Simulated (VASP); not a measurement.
# GaGe3 in VASP: settings compared

The runs below take GaGe3 through single point, with PBEsol, LDA.

All numbers are computed with VASP 6.6.1; they aren't measurements. Logs are shortened: lines on timing, memory, paths and dates and some standing lists are left out, and cuts for length are marked.

**1. The cell of the first run**

The structure is tetragonal, space group P4/mmm (No. 123). The conventional cell has a = 4.364 Å, b = 4.364 Å, c = 4.278 Å, α = 90.00°, β = 90.00°, γ = 90.00°. Within 4.0 Å of Ge (site symmetry 4/mmm) lie 8 Ge at 3.06 Å and 4 Ga at 3.09 Å. Ge (site symmetry mmm) has 8 Ge at 3.06 to 3.09 Å and 4 Ga at 3.06 Å within 4.0 Å. Ga (site symmetry 4/mmm) has 12 Ge at 3.06 to 3.09 Å within 4.0 Å.

**2. Single point, PBEsol**

Input file INCAR:

```
PREC = Accurate
ENCUT = 500
EDIFF = 1E-6
ISMEAR = -1
SIGMA = 0.05
LREAL = F
LASPH = T
NELM = 120
ALGO = Normal
ISIF = 2
LWAVE = F
LCHARG = F
GGA = PS
NBANDS = 36
GGA_COMPAT = F
```

Input file KPOINTS:

```
regular mesh
0
Gamma
  5 5 5
```

Input file POSCAR:

```
GaGe3
1.0
    4.3640353200      0.0000000000      0.0000000000
    0.0000000000      4.3640353200      0.0000000000
    0.0000000000      0.0000000000      4.2784660000
Ge Ga
3 1
Direct
    0.5000000000      0.5000000000      0.0000000000
    0.5000000000      0.0000000000      0.5000000000
    0.0000000000      0.5000000000      0.5000000000
    0.0000000000      0.0000000000      0.0000000000
```

Potentials or basis: VASP PAW PBE potentials, release 64 (Ge_d, Ga_d).

On the command line:

```sh
cat potpaw_PBE.64/Ge_d/POTCAR potpaw_PBE.64/Ga_d/POTCAR > POTCAR
mpirun -np 1 vasp_std > vasp.out
```

OUTCAR:

```text
PREC = Accurate
   ENCUT = 500
   EDIFF = 1E-6
   ISMEAR = -1
   LREAL = F
   LASPH = T
   NELM = 120
   ISIF = 2
   GGA = PS

 ion  position               nearest neighbor table
   1  0.500  0.500  0.000-
   2  0.500  0.000  0.500-
   3  0.000  0.500  0.500-
   4  0.000  0.000  0.000-

  LATTYP: Found a simple tetragonal cell.
 ALAT       =     4.3640353200
 C/A-ratio  =     0.9803921569

  Lattice vectors:

 A1 = (   4.3640353200,   0.0000000000,   0.0000000000)
 A2 = (   0.0000000000,   4.3640353200,   0.0000000000)
 A3 = (   0.0000000000,   0.0000000000,   4.2784660000)

Analysis of symmetry for initial positions (statically):
=====================================================================
 Subroutine PRICEL returns:
 Original cell was already a primitive cell.

 Routine SETGRP: Setting up the symmetry group for a
 simple tetragonal supercell.

 Subroutine GETGRP returns: Found 16 space group operations
 (whereof 16 operations were pure point group operations)
 out of a pool of 16 trial point group operations.

The static configuration has the point symmetry D_4h.

Analysis of symmetry for dynamics (positions and initial velocities):
=====================================================================
 Subroutine PRICEL returns:
 Original cell was already a primitive cell.

 Routine SETGRP: Setting up the symmetry group for a
 simple tetragonal supercell.

 Subroutine GETGRP returns: Found 16 space group operations
 (whereof 16 operations were pure point group operations)
 out of a pool of 16 trial point group operations.

The dynamic configuration has the point symmetry D_4h.

 Subroutine INISYM returns: Found 16 space group operations
 (whereof 16 operations are pure point group operations),
 and found     1 'primitive' translations

----------------------------------------------------------------------------------------

                                     Primitive cell

  volume of cell :      81.4825

  direct lattice vectors                    reciprocal lattice vectors
     4.364035320  0.000000000  0.000000000     0.229145716  0.000000000  0.000000000
     0.000000000  4.364035320  0.000000000     0.000000000  0.229145716  0.000000000
     0.000000000  0.000000000  4.278466000     0.000000000  0.000000000  0.233728631

  length of vectors
     4.364035320  4.364035320  4.278466000     0.229145716  0.229145716  0.233728631

  position of ions in fractional coordinates (direct lattice)
     0.500000000  0.500000000  0.000000000
     0.500000000  0.000000000  0.500000000
     0.000000000  0.500000000  0.500000000
     0.000000000  0.000000000  0.000000000

  ion indices of the primitive-cell ions
   primitive index   ion index
                 1           1
                 2           2
                 3           3
                 4           4

----------------------------------------------------------------------------------------

 KPOINTS: regular mesh

Automatic generation of k-mesh.
 Grid dimensions read from file:
 generate k-points for:    5    5    5

 Generating k-lattice:

  Cartesian coordinates                     Fractional coordinates (reciprocal lattice)
     0.045829143  0.000000000  0.000000000     0.200000000  0.000000000  0.000000000
     0.000000000  0.045829143  0.000000000     0.000000000  0.200000000  0.000000000
     0.000000000  0.000000000  0.046745726     0.000000000  0.000000000  0.200000000

  Length of vectors
     0.045829143  0.045829143  0.046745726

  Shift w.r.t. Gamma in fractional coordinates (k-lattice)
     0.000000000  0.000000000  0.000000000

 Subroutine IBZKPT returns following result:
 ===========================================

 Found     18 irreducible k-points:

 Following reciprocal coordinates:
            Coordinates               Weight
  0.000000  0.000000  0.000000      1.000000
  0.200000  0.000000  0.000000      4.000000
  0.400000  0.000000  0.000000      4.000000
  0.200000  0.200000  0.000000      4.000000
  0.400000  0.200000  0.000000      8.000000
  0.400000  0.400000  0.000000      4.000000
[... 10 lines left out ...]
  0.400000  0.200000  0.400000     16.000000
  0.400000  0.400000  0.400000      8.000000
   k-points           NKPTS =     18   k-points in BZ     NKDIM =     18   number of bands    NBANDS=     36
   number of dos      NEDOS =    301   number of ions     NIONS =      4
   total plane-waves  NPLWV =  32768
   dimension x,y,z NGX =    32 NGY =   32 NGZ =   32
   dimension x,y,z NGXF=    64 NGYF=   64 NGZF=   64
   ions per type =               3   1
   NGX,Y,Z   is equivalent  to a cutoff of  12.19, 12.19, 12.43 a.u.
   NGXF,Y,Z  is equivalent  to a cutoff of  24.38, 24.38, 24.87 a.u.
 SYSTEM =  unknown system
   PREC   = accura    normal or accurate (medium, high low for compatibility)
   ISTART =      0    job   : 0-new  1-cont  2-samecut
   ICHARG =      2    charge: 1-file 2-atom 10-const
   ISPIN  =      1    spin polarized calculation?
   LNONCOLLINEAR =      F non collinear calculations
   LSORBIT =      F    spin-orbit coupling
   LASPH  =      T    aspherical Exc in radial PAW
   ENCUT  =  500.0 eV  36.75 Ry    6.06 a.u.   7.96  7.96  7.80*2*pi/ulx,y,z
   NELM   =    120;   NELMIN=  2; NELMDL= -5     # of ELM steps
   EDIFF  = 0.1E-05   stopping-criterion for ELM
   LREAL  =      F    real-space projection
[... 7 lines left out ...]
   TEBEG  =    0.0;   TEEND  =   0.0 temperature during run
   PSTRESS=    0.0 pullay stress
   NELECT =      55.0000    total number of electrons
   NUPDOWN=      -1.0000    fix difference up-down
   EMIN   =  10.00;   EMAX   =-10.00  energy-range for DOS
   EFERMI =   0.00;   METHOD = LEGACY
   ISMEAR =    -1;   SIGMA  =   0.05  broadening in eV -4-tet -1-fermi 0-gaus
   EFERMI_NEDOS =   21; number of points for ismear=-14 and -15
   IALGO  =     38    algorithm
   IMIX   =      4    mixing-type and parameters
     AMIX     =   0.40;   BMIX     =  1.00
     AMIX_MAG =   1.60;   BMIX_MAG =  1.00
  volume/ion in A,a.u.               =      20.37       137.47
  Fermi-wavevector in a.u.,A,eV,Ry     =   1.436065  2.713770 28.059072  2.062284
  Thomas-Fermi vector in A             =   2.555295
   LORBIT       =      0    0 simple, 1 ext, 2 COOP (PROOUT), +10 PAW based schemes
   GGA     = PS    functional components
   LHFCALC =     F    Hartree Fock is set to
   AEXX    =    0.0000 exact exchange contribution
   IVDW    =     0    specifies the selected vdW correction
   LEPSILON=     F    determine dielectric tensor
   LRPA    =     F    only Hartree local field effects (RPA)
 non-spin polarized calculation
  energy-cutoff  :      500.00
  volume of cell :       81.48
 maximum number of plane-waves:      2085
 NGX is ok and might be reduce to    32

 number of electron      54.9999956 magnetization

 Free energy of the ion-electron system (eV)
  ---------------------------------------------------
  ext. energy  EPLUGINS =         0.00000000
  ---------------------------------------------------
  free energy    TOTEN  =       -17.17692335 eV

  energy without entropy =      -17.15967809  energy(sigma->0) =      -17.16830072

 E-fermi :   5.3932     XC(G=0): -10.9855

 val. band max:        5.3461524154   @ k =   0.4000   0.0000   0.4000
 cond. band min:       5.4054986401   @ k =   0.4000   0.2000   0.0000
 fundamental gap:      0.0593462248
 Fermi energy:         5.3932045579

 k-point     1 :       0.0000    0.0000    0.0000
  band No.  band energies     occupation
      1     -19.1258      2.00000
      2     -19.1258      2.00000
      3     -19.1192      2.00000
      4     -19.1135      2.00000
      5     -19.0899      2.00000
      6     -19.0822      2.00000
[... 28 lines left out ...]
     35      12.1809      0.00000
     36      12.4072      0.00000

 k-point     2 :       0.2000    0.0000    0.0000
  band No.  band energies     occupation
      1     -19.1245      2.00000
      2     -19.1154      2.00000
      3     -19.1098      2.00000
      4     -19.1074      2.00000
      5     -19.0882      2.00000
      6     -19.0775      2.00000
[... 28 lines left out ...]
     35      12.9208      0.00000
     36      13.4691      0.00000

 k-point     3 :       0.4000    0.0000    0.0000
  band No.  band energies     occupation
      1     -19.1223      2.00000
      2     -19.0947      2.00000
      3     -19.0886      2.00000
      4     -19.0863      2.00000
      5     -19.0855      2.00000
      6     -19.0652      2.00000
[... 28 lines left out ...]
     35      11.6880      0.00000
     36      11.7983      0.00000

 k-point     4 :       0.2000    0.2000    0.0000
  band No.  band energies     occupation
      1     -19.1164      2.00000
      2     -19.1119      2.00000
      3     -19.1069      2.00000
      4     -19.0989      2.00000
      5     -19.0858      2.00000
      6     -19.0735      2.00000
[... 28 lines left out ...]
     35      12.0549      0.00000
     36      12.7294      0.00000

 k-point     5 :       0.4000    0.2000    0.0000
  band No.  band energies     occupation
      1     -19.1127      2.00000
      2     -19.0949      2.00000
      3     -19.0871      2.00000
      4     -19.0844      2.00000
      5     -19.0830      2.00000
      6     -19.0673      2.00000
[... 421 lines left out ...]
 k-point    16 :       0.2000    0.2000    0.4000
  band No.  band energies     occupation
      1     -19.1035      2.00000
      2     -19.0947      2.00000
      3     -19.0944      2.00000
      4     -19.0805      2.00000
      5     -19.0773      2.00000
      6     -19.0739      2.00000
[... 28 lines left out ...]
     35      12.0924      0.00000
     36      12.7543      0.00000

 k-point    17 :       0.4000    0.2000    0.4000
  band No.  band energies     occupation
      1     -19.0987      2.00000
      2     -19.0961      2.00000
      3     -19.0904      2.00000
      4     -19.0858      2.00000
      5     -19.0841      2.00000
      6     -19.0738      2.00000
[... 28 lines left out ...]
     35      11.7998      0.00000
     36      13.5553      0.00000

 k-point    18 :       0.4000    0.4000    0.4000
  band No.  band energies     occupation
      1     -19.0984      2.00000
      2     -19.0979      2.00000
      3     -19.0913      2.00000
      4     -19.0910      2.00000
      5     -19.0901      2.00000
      6     -19.0881      2.00000
[... 28 lines left out ...]
     35      13.2892      0.00000
     36      13.5260      0.00000

------------------------ aborting loop because EDIFF is reached ----------------------------------------

  FORCE on cell =-STRESS in cart. coord.  units (eV):
  Direction    XX          YY          ZZ          XY          YZ          ZX
  --------------------------------------------------------------------------------------
  -------------------------------------------------------------------------------------
  Total       -2.7349742     -2.7349742     -3.0295215      0.0000000      0.0000000     -0.0000000
  in kB      -53.7773272    -53.7773272    -59.5689602      0.0000000      0.0000000     -0.0000000
  external PRESSURE =     -55.7078715 kB  Pullay stress =       0.0000000 kB

 VOLUME and BASIS-vectors are now :
 -----------------------------------------------------------------------------
  energy-cutoff  :      500.00
  volume of cell :       81.48
      direct lattice vectors                 reciprocal lattice vectors
     4.364035320  0.000000000  0.000000000     0.229145716  0.000000000  0.000000000
     0.000000000  4.364035320  0.000000000     0.000000000  0.229145716  0.000000000
     0.000000000  0.000000000  4.278466000     0.000000000  0.000000000  0.233728631

 POSITION                                       TOTAL-FORCE (eV/Angst)
 -----------------------------------------------------------------------------------
      2.18202      2.18202      0.00000         0.000000      0.000000      0.000000
      2.18202      0.00000      2.13923         0.000000      0.000000      0.000000
      0.00000      2.18202      2.13923         0.000000      0.000000      0.000000
      0.00000      0.00000      0.00000         0.000000      0.000000      0.000000
 -----------------------------------------------------------------------------------
    total drift:                                0.000000     -0.000000     -0.000000

  FREE ENERGIE OF THE ION-ELECTRON SYSTEM (eV)
  ---------------------------------------------------
  free  energy   TOTEN  =       -17.1769233487 eV

  energy  without entropy=      -17.1596780882  energy(sigma->0) =      -17.16830072
```

Run time: 46 s. Hardware: 1 thread of Intel Xeon 8481C, shared host; peak memory 0.2 GiB.

Results:

```
Free energy            : -17.1769 eV
Pressure               : -5.6 GPa
Band gap on the k mesh : zero (an odd number of electrons rules out a gap without spin polarisation)
```

Stress tensor (GPa, compression positive):
```
-5.38  0.00  0.00
 0.00 -5.38  0.00
 0.00  0.00 -5.96
```

Caveat: the cell stands under tension; the PAW data sets were made with another functional, which shifts forces and pressure a little; an odd number of electrons without spin polarisation forces a metal; a magnetic or distorted state may lie lower.

**3. Single point, PBEsol**

This run uses another cell than the first one, of 19.19 Å³/atom.

Input file INCAR:

```
PREC     = Accurate       # precision mode
ENCUT    = 500            # plane-wave cutoff, eV
EDIFF    = 1E-6           # SCF threshold, eV
ISMEAR   = -1             # smearing method
SIGMA    = 0.05           # smearing width, eV
LREAL    = F              # projectors in reciprocal space
LASPH    = T              # aspherical terms in the spheres
NELM     = 120            # most SCF steps
ALGO     = Normal         # electronic algorithm
ISIF     = 2              # what is computed and relaxed
LWAVE    = F              # write WAVECAR
LCHARG   = F              # write CHGCAR
GGA      = PS             # functional
NBANDS   = 36             # bands
GGA_COMPAT= F
```

Input file KPOINTS:

```
Automatic mesh
0
Gamma
  5 5 5
```

Edit POSCAR of step 2 so:

```diff
@@ -2,4 +2,4 @@
 1.0
-    4.3640353200      0.0000000000      0.0000000000
-    0.0000000000      4.3640353200      0.0000000000
+    4.2356813400      0.0000000000      0.0000000000
+    0.0000000000      4.2356813400      0.0000000000
     0.0000000000      0.0000000000      4.2784660000
```

Potentials or basis: VASP PAW PBE potentials, release 64 (Ge_d, Ga_d).

On the command line:

```sh
cat potpaw_PBE.64/Ge_d/POTCAR potpaw_PBE.64/Ga_d/POTCAR > POTCAR
mpirun -np 1 vasp_std > vasp.out
```

Wall time 30 s (1 thread of Intel Xeon (Emerald Rapids), shared host); peak memory 0.19 GiB.

Results (log left out):

```yaml
Free_energy: -17.3011 eV
Pressure: -2.7 GPa
Band_gap_on_the_k_mesh: zero (an odd number of electrons rules out a gap without spin polarisation)
```

Stress tensor (GPa, compression positive):
```
-2.65  0.00  0.00
 0.00 -2.65  0.00
 0.00  0.00 -2.87
```

Levels at points of the mesh, in eV from the Fermi level:
| k point | band 26 | band 27 | band 28 | band 29 | band 30 | band 31 |
| --- | --- | --- | --- | --- | --- | --- |
| (0.00, 0.00, 0.00) | -3.64 | -3.10 | 2.82 | 2.82 | 2.82 | 3.76 |

Caveat: the PAW data sets were made with another functional, which shifts forces and pressure a little; an odd number of electrons without spin polarisation forces a metal; a magnetic or distorted state may lie lower.

**4. Single point, PBEsol**

This run uses another cell than the first one, of 18.04 Å³/atom.

Input file INCAR:

```
PREC = Accurate
ENCUT = 500
EDIFF = 1E-6
ISMEAR = -1
SIGMA = 0.05
LREAL = F
LASPH = T
NELM = 120
ALGO = Normal
ISIF = 2
LWAVE = F
LCHARG = F
GGA = PS
NBANDS = 36
GGA_COMPAT = F
```

Input file KPOINTS:

```
Automatic mesh
0
Gamma
  6 6 5
```

Edit POSCAR of step 3 so:

```diff
@@ -2,4 +2,4 @@
 1.0
-    4.2356813400      0.0000000000      0.0000000000
-    0.0000000000      4.2356813400      0.0000000000
+    4.1073273600      0.0000000000      0.0000000000
+    0.0000000000      4.1073273600      0.0000000000
     0.0000000000      0.0000000000      4.2784660000
```

On the command line:

```sh
cat potpaw_PBE.64/Ge_d/POTCAR potpaw_PBE.64/Ga_d/POTCAR > POTCAR
mpirun -np 1 vasp_std > vasp.out
```

Wall time 35 s (1 thread of Intel Xeon 8481C, shared host); peak memory 0.21 GiB.

The run converged. Its results:

```yaml
Free_energy: -17.2992 eV
Pressure: 1.6 GPa
Band_gap_on_the_k_mesh: zero (an odd number of electrons rules out a gap without spin polarisation)
```

Stress tensor (GPa, compression positive):
```
0.67 0.00 0.00
0.00 0.67 0.00
0.00 0.00 3.37
```

Levels at points of the mesh, in eV from the Fermi level:
| k point | band 26 | band 27 | band 28 | band 29 | band 30 | band 31 |
| --- | --- | --- | --- | --- | --- | --- |
| (0.00, 0.00, 0.00) | -4.05 | -3.28 | 2.58 | 2.58 | 2.68 | 3.61 |
| (0.50, 0.00, 0.00) | -1.96 | -1.83 | -1.36 | -0.27 | -0.05 | 4.65 |
| (0.50, 0.50, 0.00) | -0.56 | -0.56 | -0.28 | -0.06 | -0.06 | 0.33 |

Caveat: the PAW data sets were made with another functional, which shifts forces and pressure a little; an odd number of electrons without spin polarisation forces a metal; a magnetic or distorted state may lie lower.

**5. Single point, LDA, non-collinear spin, zero start, spin-orbit coupling**

This run uses another cell than the first one, of 19.58 Å³/atom.

Input file INCAR:

```
PREC = Accurate ; ENCUT = 520
EDIFF = 1E-6 ; ISMEAR = 1
SIGMA = 0.05 ; LREAL = False
LASPH = True ; NELM = 150
ALGO = Normal ; ISIF = 2
LWAVE = False ; LCHARG = True
MAGMOM = 0 0 0 0 0 0 0 0 0 0 0 0 ; LORBIT = 11
LSORBIT = True ; GGA_COMPAT = False
LORBMOM = True ; GGA = CA
LVHAR = True ; NBANDS = 69
```

Input file KPOINTS:

```
Automatic mesh
0
Gamma
  5 5 5
```

Edit POSCAR of step 4 so:

```diff
@@ -2,4 +2,4 @@
 1.0
-    4.1073273600      0.0000000000      0.0000000000
-    0.0000000000      4.1073273600      0.0000000000
+    4.2784660000      0.0000000000      0.0000000000
+    0.0000000000      4.2784660000      0.0000000000
     0.0000000000      0.0000000000      4.2784660000
```

Potentials or basis: VASP PAW LDA potentials, release 64 (Ge_d, Ga_d).

On the command line:

```sh
cat potpaw_LDA.64/Ge_d/POTCAR potpaw_LDA.64/Ga_d/POTCAR > POTCAR
mpirun -np 1 vasp_ncl > vasp.out
```

Run time: 78 s. Hardware: 1 thread of Intel Xeon 8481C, shared host; peak memory 0.29 GiB.

It converged, with:

- Free energy: -18.1440 eV
- Pressure: -5.7 GPa
- Net moment: 0.00 μB per cell
- Valence electrons inside the program's atomic spheres: Ge 12.17; Ga 11.54

Moments on the atoms (μB; x, y, z):
```
Ge  0.00 0.00 0.00
Ge  0.00 0.00 0.00
Ge  0.00 0.00 0.00
Ga  0.00 0.00 0.00
```

Caveat: the cell stands under tension.

**6. Overview**

| level | potentials or basis | spin | cell | k mesh | cutoff (eV) | smearing | gap on the mesh (eV) | pressure (GPa) |
| --- | --- | --- | --- | --- | --- | --- | --- | --- |
| PBEsol | VASP PAW PBE potentials, release 64 (Ge_d, Ga_d) | off | a = 4.364, b = 4.364, c = 4.278 Å, 4 atoms | 5 × 5 × 5 | 500 | fermi-dirac 0.05 eV | none | -5.6 |
| PBEsol | VASP PAW PBE potentials, release 64 (Ge_d, Ga_d) | off | a = 4.236, b = 4.236, c = 4.278 Å, 4 atoms | 5 × 5 × 5 | 500 | fermi-dirac 0.05 eV | none | -2.7 |
| PBEsol | VASP PAW PBE potentials, release 64 (Ge_d, Ga_d) | off | a = 4.107, b = 4.107, c = 4.278 Å, 4 atoms | 6 × 6 × 5 | 500 | fermi-dirac 0.05 eV | none | 1.6 |
| LDA | VASP PAW LDA potentials, release 64 (Ge_d, Ga_d) | non-collinear, zero start, SOC | a = 4.278 Å, 4 atoms | 5 × 5 × 5 | 520 | methfessel-paxton 0.05 eV | - | -5.7 |

Alike in all rows: task single point.

Caveats: the PAW data sets were made with another functional, which shifts forces and pressure a little (at least some runs); an odd number of electrons without spin polarisation forces a metal (at least some runs); a magnetic or distorted state may lie lower (at least some runs); the cell stands under tension (at least some runs).

Total energies depend on the potentials used, so only differences within one code and one set of settings carry meaning.

The gap in the log of VASP goes by the Fermi energy; the results here count the filled bands.